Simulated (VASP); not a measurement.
# Ba8Zr8HO24 (a cell with a defect) in VASP: single point with LDA

Aim: the single point of Ba8Zr8HO24 (a cell with a defect) with LDA.

Program: VASP 6.6.1. These are calculated values, not measurements. Logs are shortened: lines on timing, memory, paths and dates and some standing lists are left out, and cuts for length are marked.

### 1 The cell of the first run

The cell holds a defect, 41 atoms: a = 8.400 Å, b = 8.400 Å, c = 8.400 Å, α = 90.00°, β = 90.00°, γ = 90.00°.

### 2 Single point, LDA

File INCAR:

```
SYSTEM = Ba8Zr8HO24
PREC     = Accurate       ! precision mode
ENCUT    = 520            ! plane-wave cutoff, eV
EDIFF    = 1E-7           ! SCF threshold, eV
ISMEAR   = 0              ! smearing method
SIGMA    = 0.02           ! smearing width, eV
LREAL    = Auto         
LASPH    = .True.         ! aspherical terms in the spheres
NELM     = 100            ! most SCF steps
ALGO     = Normal         ! electronic algorithm
ISIF     = 2              ! what is computed and relaxed
LWAVE    = .False.        ! write WAVECAR
LCHARG   = .True.         ! write CHGCAR
GGA      = CA             ! functional
LELF     = .True.         ! ELF
LVHAR    = .True.       
NELECT   = 320.0        
NBANDS   = 186            ! bands
```

File KPOINTS:

```
Automatic mesh
0
Gamma
  2 2 2
  0.5 0.5 0.5
```

File POSCAR:

```
Ba8Zr8HO24
1.0
    8.4000000000      0.0000000000      0.0000000000
    0.0000000000      8.4000000000      0.0000000000
    0.0000000000      0.0000000000      8.4000000000
Ba Zr O H
8 8 24 1
Direct
    0.2554098810      0.2554100000      0.2648847619
    0.2554098810      0.2554100000      0.7351152381
    0.2508301190      0.7474179762      0.2544195238
    0.2508301190      0.7474179762      0.7455804762
    0.7474179762      0.2508300000      0.2544195238
    0.7474179762      0.2508300000      0.7455804762
    0.7462009524      0.7462009524      0.2565566667
    0.7462009524      0.7462009524      0.7434433333
   -0.0164898810     -0.0164901190      0.0000000000
   -0.0017927381     -0.0017928571      0.5000000000
    0.0058010714      0.4970688095      0.0000000000
   -0.0002660714      0.4992660714      0.5000000000
    0.4970685714      0.0058010714      0.0000000000
    0.4992660714     -0.0002660714      0.5000000000
    0.5015967857      0.5015967857      0.0000000000
    0.5017691667      0.5017690476      0.5000000000
    0.2418041667      0.0382902381      0.0000000000
    0.2479926190      0.0003309524      0.5000000000
    0.2540833333      0.5056963095      0.0000000000
    0.2512407143      0.5010778571      0.5000000000
    0.7463417857      0.0090554762      0.0000000000
    0.7473777381     -0.0008240476      0.5000000000
    0.7562675000      0.4958392857      0.0000000000
    0.7506467857      0.5010298810      0.5000000000
    0.0382879762      0.2418041667      0.0000000000
    0.0003339286      0.2479926190      0.5000000000
    0.0090580952      0.7463417857      0.0000000000
   -0.0008270238      0.7473777381      0.5000000000
    0.5056988095      0.2540832143      0.0000000000
    0.5010754762      0.2512405952      0.5000000000
    0.4958372619      0.7562673810      0.0000000000
    0.5010329762      0.7506467857      0.5000000000
   -0.0086054762     -0.0086057143      0.2486283333
   -0.0086054762     -0.0086057143      0.7513716667
    0.0020197619      0.4948784524      0.2494721429
    0.0020197619      0.4948784524      0.7505278571
    0.4948783333      0.0020196429      0.2494721429
    0.4948783333      0.0020196429      0.7505278571
    0.5024533333      0.5024533333      0.2506098810
    0.5024533333      0.5024533333      0.7493901190
    0.1593948810      0.1593967857      0.0000000000
```

Potentials or basis: VASP PAW LDA potentials, release 64 (Ba_sv, Zr_sv, O, H).

Run with:

```
$ cat potpaw_LDA.64/Ba_sv/POTCAR potpaw_LDA.64/Zr_sv/POTCAR potpaw_LDA.64/O/POTCAR potpaw_LDA.64/H/POTCAR > POTCAR
$ mpirun -np 1 vasp_std > vasp.out
```

OUTCAR:

```text
SYSTEM = Ba8Zr8HO24
   PREC = Accurate
   ENCUT = 520
   EDIFF = 1E-7
   ISMEAR = 0
   LREAL = Auto
   LASPH = .True.
   NELM = 100
   ISIF = 2
   GGA = CA
   NELECT = 320.0

 ion  position               nearest neighbor table
   1  0.255  0.255  0.265-  41 2.50  30 2.86  20 2.86  17 2.88  25 2.88  26 2.91  18 2.91  35 2.93
                            37 2.93  39 2.94  19 3.06  29 3.06  33 3.14  16 3.53  12 3.56  14 3.56
   2  0.255  0.255  0.735-  41 2.50  30 2.86  20 2.86  17 2.88  25 2.88  26 2.91  18 2.91  36 2.93
                            38 2.93  40 2.94  19 3.06  29 3.06  34 3.14  16 3.53  12 3.56  14 3.56
   3  0.251  0.747  0.254-  20 2.92  32 2.95  19 2.95  27 2.95  39 2.95  28 2.95  18 2.96  37 2.96
                            31 2.97  35 2.98  33 2.99  17 3.25  16 3.60  12 3.61  14 3.62  10 3.63
   4  0.251  0.747  0.746-  20 2.92  32 2.95  19 2.95  27 2.95  40 2.95  28 2.95  18 2.96  38 2.96
                            31 2.97  36 2.98  34 2.99  17 3.25  16 3.60  12 3.61  14 3.62  10 3.63
   5  0.747  0.251  0.254-  30 2.92  24 2.95  29 2.95  21 2.95  39 2.95  22 2.95  26 2.96  35 2.96
                            23 2.97  37 2.98  33 2.99  25 3.25  16 3.60  14 3.61  12 3.62  10 3.63
   6  0.747  0.251  0.746-  30 2.92  24 2.95  29 2.95  21 2.95  40 2.95  22 2.95  26 2.96  36 2.96
                            23 2.97  38 2.98  34 2.99  25 3.25  16 3.60  14 3.61  12 3.62  10 3.63
   7  0.746  0.746  0.257-  39 2.90  32 2.90  24 2.90  33 2.91  28 2.95  22 2.95  23 3.01  31 3.01
                            37 3.01  35 3.01  21 3.09  27 3.09   9 3.55  16 3.55  14 3.61  12 3.61
   8  0.746  0.746  0.743-  40 2.90  32 2.90  24 2.90  34 2.91  28 2.95  22 2.95  23 3.01  31 3.01
                            38 3.01  36 3.01  21 3.09  27 3.09   9 3.55  16 3.55  14 3.61  12 3.61
   9  0.984  0.984  0.000-  21 2.00  27 2.00  41 2.09  34 2.09  33 2.09  25 2.22  17 2.22   8 3.55
                             7 3.55   4 3.68   3 3.68   6 3.68   5 3.68   2 3.92   1 3.92
  10  0.998  0.998  0.500-  18 2.10  26 2.10  28 2.11  22 2.11  33 2.11  34 2.11   7 3.63   8 3.63
                             3 3.63   4 3.63   5 3.63   6 3.63   1 3.64   2 3.64
  11  0.006  0.497  0.000-  19 2.09  27 2.09  35 2.10  36 2.10  23 2.10  25 2.16   3 3.64   4 3.64
                             1 3.67   2 3.67   5 3.68   6 3.68   7 3.71   8 3.71
  12  1.000  0.499  0.500-  28 2.08  24 2.09  35 2.10  36 2.10  26 2.11  20 2.11   1 3.56   2 3.56
                             7 3.61   8 3.61   3 3.61   4 3.61   5 3.62   6 3.62
  13  0.497  0.006  0.000-  29 2.09  21 2.09  37 2.10  38 2.10  31 2.10  17 2.16   5 3.64   6 3.64
                             1 3.67   2 3.67   3 3.68   4 3.68   7 3.71   8 3.71
  14  0.499  1.000  0.500-  22 2.08  32 2.09  37 2.10  38 2.10  18 2.11  30 2.11   1 3.56   2 3.56
                             7 3.61   8 3.61   5 3.61   6 3.61   3 3.62   4 3.62
  15  0.502  0.502  0.000-  19 2.08  29 2.08  39 2.11  40 2.11  31 2.14  23 2.14   7 3.62   8 3.62
                             3 3.64   4 3.64   5 3.64   6 3.64   1 3.67   2 3.67
  16  0.502  0.502  0.500-  24 2.09  32 2.09  39 2.09  40 2.09  20 2.10  30 2.10   1 3.53   2 3.53
                             7 3.55   8 3.55   5 3.60   6 3.60   3 3.60   4 3.60
  17  0.242  0.038  0.000-  41 1.23  13 2.16   9 2.22   2 2.88   1 2.88   4 3.25   3 3.25
  18  0.248  0.000  0.500-  10 2.10  14 2.11   1 2.91   2 2.91   3 2.96   4 2.96
  19  0.254  0.506  0.000-  15 2.08  11 2.09   3 2.95   4 2.95   1 3.06   2 3.06
  20  0.251  0.501  0.500-  16 2.10  12 2.11   1 2.86   2 2.86   3 2.92   4 2.92
  21  0.746  0.009  0.000-   9 2.00  13 2.09   5 2.95   6 2.95   7 3.09   8 3.09
  22  0.747  0.999  0.500-  14 2.08  10 2.11   7 2.95   8 2.95   5 2.95   6 2.95
  23  0.756  0.496  0.000-  11 2.10  15 2.14   5 2.97   6 2.97   7 3.01   8 3.01
  24  0.751  0.501  0.500-  16 2.09  12 2.09   7 2.90   8 2.90   5 2.95   6 2.95
  25  0.038  0.242  0.000-  41 1.23  11 2.16   9 2.22   2 2.88   1 2.88   6 3.25   5 3.25
  26  0.000  0.248  0.500-  10 2.10  12 2.11   1 2.91   2 2.91   5 2.96   6 2.96
  27  0.009  0.746  0.000-   9 2.00  11 2.09   3 2.95   4 2.95   7 3.09   8 3.09
  28  0.999  0.747  0.500-  12 2.08  10 2.11   7 2.95   8 2.95   3 2.95   4 2.95
  29  0.506  0.254  0.000-  15 2.08  13 2.09   5 2.95   6 2.95   1 3.06   2 3.06
  30  0.501  0.251  0.500-  16 2.10  14 2.11   1 2.86   2 2.86   5 2.92   6 2.92
  31  0.496  0.756  0.000-  13 2.10  15 2.14   3 2.97   4 2.97   7 3.01   8 3.01
  32  0.501  0.751  0.500-  16 2.09  14 2.09   7 2.90   8 2.90   3 2.95   4 2.95
  33  0.991  0.991  0.249-   9 2.09  10 2.11   7 2.91   3 2.99   5 2.99   1 3.14
  34  0.991  0.991  0.751-   9 2.09  10 2.11   8 2.91   4 2.99   6 2.99   2 3.14
  35  0.002  0.495  0.249-  11 2.10  12 2.10   1 2.93   5 2.96   3 2.98   7 3.01
  36  0.002  0.495  0.751-  11 2.10  12 2.10   2 2.93   6 2.96   4 2.98   8 3.01
  37  0.495  0.002  0.249-  13 2.10  14 2.10   1 2.93   3 2.96   5 2.98   7 3.01
  38  0.495  0.002  0.751-  13 2.10  14 2.10   2 2.93   4 2.96   6 2.98   8 3.01
  39  0.502  0.502  0.251-  16 2.09  15 2.11   7 2.90   1 2.94   3 2.95   5 2.95
  40  0.502  0.502  0.749-  16 2.09  15 2.11   8 2.90   2 2.94   4 2.95   6 2.95
  41  0.159  0.159  0.000-  25 1.23  17 1.23   9 2.09   2 2.50   1 2.50

  LATTYP: Found a simple cubic cell.
 ALAT       =     8.4000000000

  Lattice vectors:

 A1 = (   8.4000000000,   0.0000000000,   0.0000000000)
 A2 = (   0.0000000000,   8.4000000000,   0.0000000000)
 A3 = (   0.0000000000,   0.0000000000,   8.4000000000)

Analysis of symmetry for initial positions (statically):
=====================================================================
 Subroutine PRICEL returns:
 Original cell was already a primitive cell.

 Routine SETGRP: Setting up the symmetry group for a
 simple cubic supercell.

 Subroutine GETGRP returns: Found  4 space group operations
[... 162 lines left out ...]
 SYSTEM =  Ba8Zr8HO24
   PREC   = accura    normal or accurate (medium, high low for compatibility)
   ISTART =      0    job   : 0-new  1-cont  2-samecut
   ICHARG =      2    charge: 1-file 2-atom 10-const
   ISPIN  =      1    spin polarized calculation?
   LNONCOLLINEAR =      F non collinear calculations
   LSORBIT =      F    spin-orbit coupling
   LASPH  =      T    aspherical Exc in radial PAW
   ENCUT  =  520.0 eV  38.22 Ry    6.18 a.u.  15.62 15.62 15.62*2*pi/ulx,y,z
   NELM   =    100;   NELMIN=  2; NELMDL= -5     # of ELM steps
   EDIFF  = 0.1E-06   stopping-criterion for ELM
   LREAL  =      T    real-space projection
   EDIFFG = 0.1E-05   stopping-criterion for IOM
   NSW    =      0    number of steps for IOM
   IBRION =     -1    ionic relax: 0-MD 1-quasi-New 2-CG
   NFREE  =      0    steps in history (QN), initial steepest desc. (CG)
   ISIF   =      2    stress and relaxation
   ISYM   =      2    0-nonsym 1-usesym 2-fastsym
   POTIM  = 0.5000    time-step for ionic-motion
   TEBEG  =    0.0;   TEEND  =   0.0 temperature during run
   PSTRESS=    0.0 pullay stress
   NELECT =     320.0000    total number of electrons
   NUPDOWN=      -1.0000    fix difference up-down
   EMIN   =  10.00;   EMAX   =-10.00  energy-range for DOS
   EFERMI =   0.00;   METHOD = LEGACY
   ISMEAR =     0;   SIGMA  =   0.02  broadening in eV -4-tet -1-fermi 0-gaus
   EFERMI_NEDOS =   21; number of points for ismear=-14 and -15
   IALGO  =     38    algorithm
   IMIX   =      4    mixing-type and parameters
     AMIX     =   0.40;   BMIX     =  1.00
     AMIX_MAG =   1.60;   BMIX_MAG =  1.00
  volume/ion in A,a.u.               =      14.46        97.56
  Fermi-wavevector in a.u.,A,eV,Ry     =   1.333047  2.519094 24.177756  1.777015
  Thomas-Fermi vector in A             =   2.461935
   LORBIT       =      0    0 simple, 1 ext, 2 COOP (PROOUT), +10 PAW based schemes
   GGA     = CA    functional components
   LHFCALC =     F    Hartree Fock is set to
   AEXX    =    0.0000 exact exchange contribution
   IVDW    =     0    specifies the selected vdW correction
   LEPSILON=     F    determine dielectric tensor
   LRPA    =     F    only Hartree local field effects (RPA)
 non-spin polarized calculation
 Gauss-broadening in eV      SIGMA  =   0.02
  energy-cutoff  :      520.00
  volume of cell :      592.70
 maximum number of plane-waves:     15987
 NGX is ok and might be reduce to    64
   NGX = 31   NGY = 31   NGZ = 31

 number of electron     319.9999997 magnetization

 Free energy of the ion-electron system (eV)
  ---------------------------------------------------
  ext. energy  EPLUGINS =         0.00000000
  ---------------------------------------------------
  free energy    TOTEN  =      -374.00059099 eV

  energy without entropy =     -374.00059099  energy(sigma->0) =     -374.00059099

 E-fermi :   3.4231     XC(G=0): -11.2004

 val. band max:        3.2697976169   @ k =   0.2500   0.2500   0.2500
 cond. band min:       7.1097391799   @ k =  -0.2500   0.2500   0.2500
 fundamental gap:      3.8399415629
 Fermi energy:         3.4230715247

 k-point     1 :       0.2500    0.2500    0.2500
  band No.  band energies     occupation
      1     -43.4512      2.00000
      2     -43.3523      2.00000
      3     -43.3522      2.00000
      4     -43.2076      2.00000
      5     -43.2033      2.00000
      6     -43.2032      2.00000
[... 164 lines left out ...]
    171       8.6449      0.00000
    172       8.6805      0.00000

 k-point     2 :      -0.2500    0.2500    0.2500
  band No.  band energies     occupation
      1     -43.4512      2.00000
      2     -43.3523      2.00000
      3     -43.3522      2.00000
      4     -43.2076      2.00000
      5     -43.2033      2.00000
      6     -43.2032      2.00000
[... 164 lines left out ...]
    171       8.6234      0.00000
    172       8.6820      0.00000
 [bands above 172 left out]

------------------------ aborting loop because EDIFF is reached ----------------------------------------

  FORCE on cell =-STRESS in cart. coord.  units (eV):
  Direction    XX          YY          ZZ          XY          YZ          ZX
  --------------------------------------------------------------------------------------
  -------------------------------------------------------------------------------------
  Total      -23.6501848    -23.6501848    -22.3542563      3.8772196      0.0000000      0.0000000
  in kB      -63.9303765    -63.9303765    -60.4272668     10.4807684      0.0000000      0.0000000
  external PRESSURE =     -62.7626733 kB  Pullay stress =       0.0000000 kB

 VOLUME and BASIS-vectors are now :
 -----------------------------------------------------------------------------
  energy-cutoff  :      520.00
  volume of cell :      592.70
      direct lattice vectors                 reciprocal lattice vectors
     8.400000000  0.000000000  0.000000000     0.119047619  0.000000000  0.000000000
     0.000000000  8.400000000  0.000000000     0.000000000  0.119047619  0.000000000
     0.000000000  0.000000000  8.400000000     0.000000000  0.000000000  0.119047619

 POSITION                                       TOTAL-FORCE (eV/Angst)
 -----------------------------------------------------------------------------------
      2.14544      2.14544      2.22503         0.002523      0.002523      0.002047
      2.14544      2.14544      6.17497         0.002523      0.002523     -0.002047
      2.10697      6.27831      2.13712        -0.012919      0.016948     -0.026984
      2.10697      6.27831      6.26288        -0.012919      0.016948      0.026984
      6.27831      2.10697      2.13712         0.016948     -0.012919     -0.026984
      6.27831      2.10697      6.26288         0.016948     -0.012919      0.026984
[... 33 lines left out ...]
      4.22061      4.22061      6.29488        -0.000837     -0.000837      0.002036
      1.33892      1.33893      0.00000         0.019139      0.019139      0.000000
 -----------------------------------------------------------------------------------
    total drift:                               -0.015781      0.016382      0.000007

  FREE ENERGIE OF THE ION-ELECTRON SYSTEM (eV)
  ---------------------------------------------------
  free  energy   TOTEN  =      -374.0005909904 eV

  energy  without entropy=     -374.0005909904  energy(sigma->0) =     -374.00059099
```

Wall time 5.2 min (1 thread of Intel Xeon 6975P-C (Granite Rapids), shared host); peak memory 0.51 GiB.

What came out:

| Quantity | Value |
| --- | --- |
| Free energy | -374.0006 eV |
| Largest force | 0.091 eV/Å |

Forces on the atoms (eV/Å):
```
Ba   0.003  0.003  0.002
Ba   0.003  0.003 -0.002
Ba  -0.013  0.017 -0.027
Ba  -0.013  0.017  0.027
Ba   0.017 -0.013 -0.027
Ba   0.017 -0.013  0.027
Ba   0.004  0.004 -0.045
Ba   0.004  0.004  0.045
Zr   0.020  0.020  0.000
Zr  -0.027 -0.027  0.000
Zr  -0.016 -0.009  0.000
Zr  -0.011 -0.004  0.000
Zr  -0.009 -0.016  0.000
Zr  -0.004 -0.011  0.000
Zr  -0.008 -0.008  0.000
Zr  -0.006 -0.006  0.000
O    0.025 -0.088  0.000
O    0.007 -0.004  0.000
O    0.005 -0.015  0.000
O    0.004  0.010  0.000
O   -0.028 -0.009  0.000
O    0.016  0.010  0.000
O    0.008  0.007  0.000
O    0.006 -0.002  0.000
O   -0.088  0.025  0.000
O   -0.004  0.007  0.000
O   -0.009 -0.028  0.000
O    0.010  0.016  0.000
O   -0.015  0.005  0.000
O    0.010  0.004  0.000
O    0.007  0.008  0.000
O   -0.002  0.006  0.000
O    0.026  0.026  0.002
O    0.026  0.026 -0.002
O   -0.003  0.012  0.001
O   -0.003  0.012 -0.001
O    0.012 -0.003  0.001
O    0.012 -0.003 -0.001
O   -0.001 -0.001 -0.002
O   -0.001 -0.001  0.002
H    0.019  0.019  0.000
```

Caveat: the cell carries a net charge on a neutralising background, which shifts energy and pressure; the cell is charged against a uniform background, so pressure and absolute levels hang on convention; spin-orbit coupling is left out, which moves the levels of the heavy elements.
